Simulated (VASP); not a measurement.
Wanted: the native input for a VASP 6.6.1 run.

```yaml
Task: single point
Functional: PBEsol-based screened hybrid with 25 % exact exchange
Potentials_or_basis: VASP PAW PBE potentials, release 64 (S, Mg)
Cutoff: 520 eV
k_mesh: 4 × 4 × 4
Occupations: fermi-dirac, width 0.05 eV
Spin: no spin polarisation
Dipole_correction: no
Grid_for_exact_exchange_PRECFOCK: Normal
Share_of_exact_exchange: 0.25
Further_INCAR_settings: ALGO = Normal; EDIFF = 1e-06; NBANDS = 11
Screening_parameter: 0.207 1/Å
```

Crystal: MgS.

```
CELL_PARAMETERS angstrom
0.00000 2.81717 2.81717
2.81717 0.00000 2.81717
2.81717 2.81717 0.00000
ATOMIC_POSITIONS crystal
S 0.25000 0.25000 0.25000
Mg 0.00000 0.00000 0.00000
```

The input as run:

POSCAR

```
MgS
1.0
    0.0000000000      2.8171692473      2.8171692473
    2.8171692473      0.0000000000      2.8171692473
    2.8171692473      2.8171692473      0.0000000000
S Mg
1 1
Direct
    0.2500000000      0.2500000000      0.2500000000
    0.0000000000      0.0000000000      0.0000000000
```

INCAR.step1

```
PREC = Accurate
ENCUT = 520
EDIFF = 1E-5
ISMEAR = -1
SIGMA = 0.05
LREAL = F
LASPH = T
NELM = 60
ALGO = Normal
ISIF = 2
LWAVE = T
LCHARG = F
NBANDS = 11
GGA = PE
```

INCAR.step2

```
PREC = Accurate
ENCUT = 520
EDIFF = 1E-6
ISMEAR = -1
SIGMA = 0.05
LREAL = F
LASPH = T
NELM = 60
ALGO = Normal
ISIF = 2
LWAVE = F
LCHARG = F
GGA = PS
LHFCALC = T
AEXX = 0.25
HFSCREEN = 0.207
PRECFOCK = Normal
NBANDS = 11
ISTART = 1
```

KPOINTS

```
Automatic mesh
0
Gamma
  4 4 4
```

Potentials or basis: VASP PAW PBE potentials, release 64 (S, Mg).

The run is started by

```console
$ cat potpaw_PBE.64/S/POTCAR potpaw_PBE.64/Mg/POTCAR > POTCAR
$ cp INCAR.step1 INCAR
$ mpirun -np 1 vasp_std > vasp.out
$ cp INCAR.step2 INCAR
$ mpirun -np 1 vasp_std > vasp.out
```

It gave:

- Pressure: -0.1 GPa
- Band gap on the k mesh: 4.46 eV

Caveat: the k points lie up to 0.48 Å⁻¹ apart; the PAW data sets were made with another functional, which shifts forces and pressure a little.

Run time: 60 s on 1 thread of Intel(R) Xeon(R) Platinum 8559C (Emerald Rapids), on a shared host, peak memory 0.27 GiB.
